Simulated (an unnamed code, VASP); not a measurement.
**PC2: VASP beside the unnamed code**

```
CELL_PARAMETERS angstrom
2.31950 -4.08250 -0.00227
2.31950 4.08250 -0.00227
-1.44075 0.00000 4.01232
ATOMIC_POSITIONS crystal
P 0.76842 0.76842 0.81204
P 0.23158 0.23158 0.18796
C 0.46413 0.83140 0.97875
C 0.53587 0.16860 0.02125
C 0.16860 0.53587 0.02125
C 0.83140 0.46413 0.97875
```

Alike in both runs: functional PBE; k mesh 8 × 8 × 8; occupations gaussian, width 0.1 eV; no spin polarisation.

The unnamed code relaxed the structure, and its values are those at the end. VASP's run is a single point on that final structure, the one shown.

```csv
,VASP,unnamed code
version,VASP 6.6.1,unnamed code
potentials or method,"VASP PAW PBE potentials, release 64 (P, C_h)","scalar-relativistic, plane waves, PAW"
plane-wave cutoff (eV),1300,420
valence electrons in the cell,26,26
```

The unnamed code gave:

```
gap on the k mesh at the Fermi level (eV) : none
pressure (GPa)                            : 0.0
rms of the force components (eV/Å)        : 0.005
```

Question: What did VASP give for the same quantities?

Answer: gap on the k mesh at the Fermi level (eV): none; pressure (GPa): -0.3; rms of the force components (eV/Å): 0.024.

A gap of «none» marks a metal or a gap that the smearing closes.

Run times:

- unnamed code: 74 s of wall time on 1 thread of an Intel Xeon Platinum 8488C (Sapphire Rapids), started by `dft run input.yaml --threads 1 --pin off --max-ram 2560MiB --backend cpu --events-out ev --progress --plain --runs-dir out`.

Each run was timed once on a host shared with other jobs, which can slow it. The unnamed code's time covers its whole relaxation, of 8 steps. The unnamed code was a development build.
